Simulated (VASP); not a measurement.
# MoSeS in VASP: single point with PBEsol+D4

Aim: the single point of MoSeS with PBEsol+D4.

Everything below comes from runs of VASP 6.6.1. Logs are shortened: lines on timing, memory, paths and dates and some standing lists are left out, and cuts for length are marked.

**1. The cell of the first run**

The cell holds a slab with vacuum, 3 atoms: a = 3.185 Å, b = 3.185 Å, c = 32.757 Å, α = 90.00°, β = 90.00°, γ = 120.00°.

**2. Single point, PBEsol+D4**

INCAR

```
SYSTEM = MoSeS
PREC = Accurate ; ENCUT = 400
EDIFF = 1E-6 ; ISMEAR = 0
SIGMA = 0.04 ; LREAL = .FALSE.
LASPH = .TRUE. ; NELM = 120
ALGO = Normal ; ISIF = 2
LWAVE = .FALSE. ; LCHARG = .TRUE.
LDIPOL = .TRUE. ; IDIPOL = 3
DIPOL = 0.5 0.5 0.710 ; GGA = PS
IVDW = 13 ; LELF = .TRUE.
LVHAR = .TRUE. ; LVACPOTAV = .TRUE.
NBANDS = 20 ; GGA_COMPAT = .FALSE.
NELMDL = -8
```

KPOINTS

```
Automatic mesh
0
G
  12 12 1
  0 0 0
```

POSCAR

```
MoSeS
1.0
    3.1854261521      0.0000000000      0.0000000000
   -1.5927130761      2.7586599696      0.0000000000
    0.0000000000      0.0000000000     32.7567041131
S Mo Se
1 1 1
Direct
    0.6666666667      0.3333333333      0.6594538353
    0.3333333333      0.6666666667      0.7093399810
    0.6666666667      0.3333333333      0.7611482713
```

Potentials or basis: VASP PAW PBE potentials, release 64 (S, Mo_sv, Se).

The run is started by

```
cat potpaw_PBE.64/S/POTCAR potpaw_PBE.64/Mo_sv/POTCAR potpaw_PBE.64/Se/POTCAR > POTCAR
mpirun -np 1 vasp_std > vasp.out
```

OUTCAR:

```text
SYSTEM = MoSeS
   PREC = Accurate
   ENCUT = 400
   EDIFF = 1E-6
   ISMEAR = 0
   LREAL = .FALSE.
   LASPH = .TRUE.
   NELM = 120
   ISIF = 2
   GGA = PS
   IVDW = 13
   NELMDL = -8

 ion  position               nearest neighbor table
   1  0.667  0.333  0.659-   2 2.46   2 2.46   2 2.46
   2  0.333  0.667  0.709-   1 2.46   1 2.46   1 2.46   3 2.50   3 2.50   3 2.50
   3  0.667  0.333  0.761-   2 2.50   2 2.50   2 2.50

  LATTYP: Found a hexagonal cell.
 ALAT       =     3.1854261521
 C/A-ratio  =    10.2833035672

  Lattice vectors:

 A1 = (   3.1854261521,   0.0000000000,   0.0000000000)
 A2 = (  -1.5927130761,   2.7586599696,   0.0000000000)
 A3 = (   0.0000000000,   0.0000000000,  32.7567041131)

Analysis of symmetry for initial positions (statically):
=====================================================================
 Subroutine PRICEL returns:
 Original cell was already a primitive cell.

 Routine SETGRP: Setting up the symmetry group for a
 hexagonal supercell.

 Subroutine GETGRP returns: Found  6 space group operations
 (whereof  6 operations were pure point group operations)
 out of a pool of 24 trial point group operations.

The static configuration has the point symmetry C_3v.

Analysis of symmetry for dynamics (positions and initial velocities):
=====================================================================
 Subroutine PRICEL returns:
 Original cell was already a primitive cell.

 Routine SETGRP: Setting up the symmetry group for a
 hexagonal supercell.

 Subroutine GETGRP returns: Found  6 space group operations
 (whereof  6 operations were pure point group operations)
 out of a pool of 24 trial point group operations.

The dynamic configuration has the point symmetry C_3v.

 Subroutine INISYM returns: Found  6 space group operations
 (whereof  6 operations are pure point group operations),
 and found     1 'primitive' translations

----------------------------------------------------------------------------------------

                                     Primitive cell

  volume of cell :     287.8498

  direct lattice vectors                    reciprocal lattice vectors
     3.185426152  0.000000000  0.000000000     0.313929739  0.181247419  0.000000000
    -1.592713076  2.758659970  0.000000000     0.000000000  0.362494838  0.000000000
     0.000000000  0.000000000 32.756704113     0.000000000  0.000000000  0.030528102

  length of vectors
[... 80 lines left out ...]
   EDIFFG = 0.1E-04   stopping-criterion for IOM
   NSW    =      0    number of steps for IOM
   IBRION =     -1    ionic relax: 0-MD 1-quasi-New 2-CG
   NFREE  =      0    steps in history (QN), initial steepest desc. (CG)
   ISIF   =      2    stress and relaxation
   ISYM   =      2    0-nonsym 1-usesym 2-fastsym
   POTIM  = 0.5000    time-step for ionic-motion
   TEBEG  =    0.0;   TEEND  =   0.0 temperature during run
   PSTRESS=    0.0 pullay stress
   NELECT =      26.0000    total number of electrons
   NUPDOWN=      -1.0000    fix difference up-down
   EMIN   =  10.00;   EMAX   =-10.00  energy-range for DOS
   EFERMI =   0.00;   METHOD = LEGACY
   ISMEAR =     0;   SIGMA  =   0.04  broadening in eV -4-tet -1-fermi 0-gaus
   EFERMI_NEDOS =   21; number of points for ismear=-14 and -15
   IALGO  =     38    algorithm
   IMIX   =      4    mixing-type and parameters
     AMIX     =   0.40;   BMIX     =  1.00
     AMIX_MAG =   1.60;   BMIX_MAG =  1.00
  volume/ion in A,a.u.               =      95.95       647.50
  Fermi-wavevector in a.u.,A,eV,Ry     =   0.734532  1.388064  7.340847  0.539537
  Thomas-Fermi vector in A             =   1.827508
   LORBIT       =      0    0 simple, 1 ext, 2 COOP (PROOUT), +10 PAW based schemes
   GGA     = PS    functional components
   LHFCALC =     F    Hartree Fock is set to
   AEXX    =    0.0000 exact exchange contribution
   IVDW    =    13    specifies the selected vdW correction
   LEPSILON=     F    determine dielectric tensor
   LRPA    =     F    only Hartree local field effects (RPA)
 non-spin polarized calculation
 Gauss-broadening in eV      SIGMA  =   0.04
  energy-cutoff  :      400.00
  volume of cell :      287.85
 maximum number of plane-waves:      5269
 NGX is ok and might be reduce to    24
   NGX = 11   NGY = 11   NGZ =107

 number of electron      25.9999998 magnetization

 dipolmoment           0.000000      0.000000     -0.031159 electrons x Angstroem

 Free energy of the ion-electron system (eV)
  ---------------------------------------------------
  ext. energy  EPLUGINS =         0.00000000
  ---------------------------------------------------
  free energy    TOTEN  =       -22.39364931 eV

  energy without entropy =      -22.39364931  energy(sigma->0) =      -22.39364931

 E-fermi :  -2.9229     XC(G=0):  -2.4715

 val. band max:       -3.1940027242   @ k =   0.3333   0.3333   0.0000
 cond. band min:      -1.6242369582   @ k =   0.1667   0.1667   0.0000
 fundamental gap:      1.5697657660
 Fermi energy:        -2.9229327786

 k-point     1 :       0.0000    0.0000    0.0000
  band No.  band energies     occupation
      1     -63.9299      2.00000
      2     -38.1449      2.00000
      3     -37.8736      2.00000
      4     -37.8736      2.00000
      5     -17.5964      2.00000
      6     -16.2597      2.00000
[... 426 lines left out ...]
     19       3.8091      0.00000
     20       6.0924      0.00000

------------------------ aborting loop because EDIFF is reached ----------------------------------------

  DFT-D4 for vdW energy calculation

  Edisp (eV):   -0.53593

  FORCE on cell =-STRESS in cart. coord.  units (eV):
  Direction    XX          YY          ZZ          XY          YZ          ZX
  --------------------------------------------------------------------------------------
  -------------------------------------------------------------------------------------
  Total      -0.92934    -0.92934    -2.81173     0.00000     0.00000    -0.00000
  in kB      -5.17271    -5.17271   -15.65017     0.00000     0.00000    -0.00000
  external pressure =       -8.67 kB  Pullay stress =        0.00 kB

 VOLUME and BASIS-vectors are now :
 -----------------------------------------------------------------------------
  energy-cutoff  :      400.00
  volume of cell :      287.85
      direct lattice vectors                 reciprocal lattice vectors
     3.185426152  0.000000000  0.000000000     0.313929739  0.181247419  0.000000000
    -1.592713076  2.758659970  0.000000000     0.000000000  0.362494838  0.000000000
     0.000000000  0.000000000 32.756704113     0.000000000  0.000000000  0.030528102

 POSITION                                       TOTAL-FORCE (eV/Angst)
 -----------------------------------------------------------------------------------
      1.59271      0.91955     21.60153         0.000000     -0.000000      1.605877
     -0.00000      1.83911     23.23564        -0.000000      0.000000     -1.556933
      1.59271      0.91955     24.93271        -0.000000     -0.000000     -0.048944
 -----------------------------------------------------------------------------------
    total drift:                                0.000000     -0.000000      0.000035

  FREE ENERGIE OF THE ION-ELECTRON SYSTEM (eV)
  ---------------------------------------------------
  free  energy   TOTEN  =       -22.9295813125 eV

  energy  without entropy=      -22.9295813125  energy(sigma->0) =      -22.92958131

 vacuum level on the upper side and lower side of the slab         2.038         2.680
```

stdout:

```text
POSCAR found type information on POSCAR S MoSe
 POSCAR found :  3 types and       3 ions
 scaLAPACK will be used
 -----------------------------------------------------------------------------
|                                                                             |
[... 23 lines left out ...]
|     field-free region was found. Please increase the size of  your cell     |
|     in the dimension of the dipole correction to obtain accurate            |
|     workfunction values.                                                    |
|                                                                             |
 -----------------------------------------------------------------------------
```

Run time: 91 s. Hardware: 1 thread of Intel Xeon 8481C, shared host; peak memory 0.36 GiB.

What came out:

```
Free energy                : -22.9296 eV
Largest force              : 1.606 eV/Å
Band gap on the k mesh     : 1.57 eV (least direct gap 1.83 eV)
Dispersion energy per atom : -0.179 eV
```

Forces in eV/Å, atoms in the order of the input:
```
S    0.000  0.000  1.606
Mo   0.000  0.000 -1.557
Se   0.000  0.000 -0.049
```

Levels at points of the mesh, in eV from the valence-band top:
```
           k point  band 10  band 11  band 12  band 13  band 14  band 15  band 16  band 17
(0.00, 0.00, 0.00)    -2.14    -1.05    -1.05    -0.47     2.72     2.72     3.34     3.34
(0.50, 0.00, 0.00)    -2.81    -2.13    -0.76    -0.58     2.28     2.60     3.64     4.12
```

Caveat: the PAW data sets were made with another functional, which shifts forces and pressure a little.
